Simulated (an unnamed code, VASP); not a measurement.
**One calculation of CuO, two programs**

The input POSCAR:

```
CuO
1.0
    2.3755039530     -1.7359471401      0.0000000000
    2.3755039530      1.7359471401      0.0000000000
   -0.8718742338      0.0000000000      5.1260186872
Cu O
2 2
Direct
    0.0032000000      0.4968000000      0.0000000000
    0.4968000000      0.0032000000      0.5000000000
    0.5714000000      0.4056000000      0.2537000000
    0.4056000000      0.5714000000      0.7537000000
```

INCAR.step1

```
ALGO = Normal
EDIFF = 1E-4
ENCUT = 520
GGA = PE
ISMEAR = -1
LASPH = T
LCHARG = F
LREAL = F
LWAVE = T
NBANDS = 25
NELM = 80
PREC = Accurate
SIGMA = 0.05
```

Contents of INCAR.step2:

```
ALGO = Normal
EDIFF = 1E-6
ENCUT = 520
ISIF = 2
ISMEAR = -1
ISTART = 1
LASPH = T
LCHARG = T
LELF = T
LMIXTAU = T
LREAL = F
LVHAR = T
LWAVE = F
METAGGA = R2SCAN
NBANDS = 25
NELM = 80
PREC = Accurate
SIGMA = 0.05
```

Contents of KPOINTS:

```
k-points
0
Gamma
  10 10 5
```

The input input.yaml:

```yaml
crystal:
  lattice:
    - [2.375503953, -1.7359471401, 0.0]
    - [2.375503953, 1.7359471401, 0.0]
    - [-0.8718742338, 0.0, 5.1260186872]
  atoms:
    - { symbol: Cu, position: [0.0032, 0.4968, 0.0] }
    - { symbol: Cu, position: [0.4968, 0.0032, 0.5] }
    - { symbol: O, position: [0.5714, 0.4056, 0.2537] }
    - { symbol: O, position: [0.4056, 0.5714, 0.7537] }
hamiltonian:
  xc: r2scan
  pseudopotentials: { kind: paw }
kpoints:
  mp_grid: { grid: [10, 10, 5] }
scf:
  occupations: { method: fermi_dirac, width: 0.05 }
output:
  forces: true
  stress: true
  eigenvalues: true
```

Alike in both runs: task single point; functional r2SCAN; k mesh 10 × 10 × 5; occupations fermi-dirac, width 0.05 eV; no spin polarisation.

|  | VASP | unnamed code |
| --- | --- | --- |
| version | VASP 6.6.1 | unnamed code |
| potentials or method | VASP PAW PBE potentials, release 64 (Cu, O) | unnamed-code PAW |
| plane-wave cutoff (eV) | 520 | 500 |
| valence electrons in the cell | 34 | 50 |

|  | VASP | unnamed code | unnamed code less VASP |
| --- | --- | --- | --- |
| gap on the k mesh at the Fermi level (eV) | none | none | - |
| pressure (GPa) | -6.9 | -7.8 | -0.83 |
| traceless stress, the component that is largest in VASP (GPa) | 2.69 | 3.02 | +0.331 |
| rms of the force components (eV/Å) | 0.393 | 0.387 | -0.0065 |

VASP's potentials were made for PBE, not for r2SCAN. Atom by atom the forces differ by 0.023 eV/Å (rms over components). A gap of «none» marks a metal or a gap that the smearing closes. The functional is the same, so the differences come from potentials, cutoffs and numerics. VASP's potentials hold 34 valence electrons a cell and the unnamed code's 50, so a difference there can come from the potentials and not from the codes.

How long it took:

- unnamed code: 20 s of wall time on 2 threads of an Arm Neoverse V1, started by `dft run input.yaml --threads 2 --pin off --max-ram 5632MiB --backend cpu --events-out ev --progress --plain --runs-dir out`.

Each time is that of a single run on a shared host, so it is rough. A time includes anything else that the run computed. The unnamed code was a development build. These times show the scale of the cost.
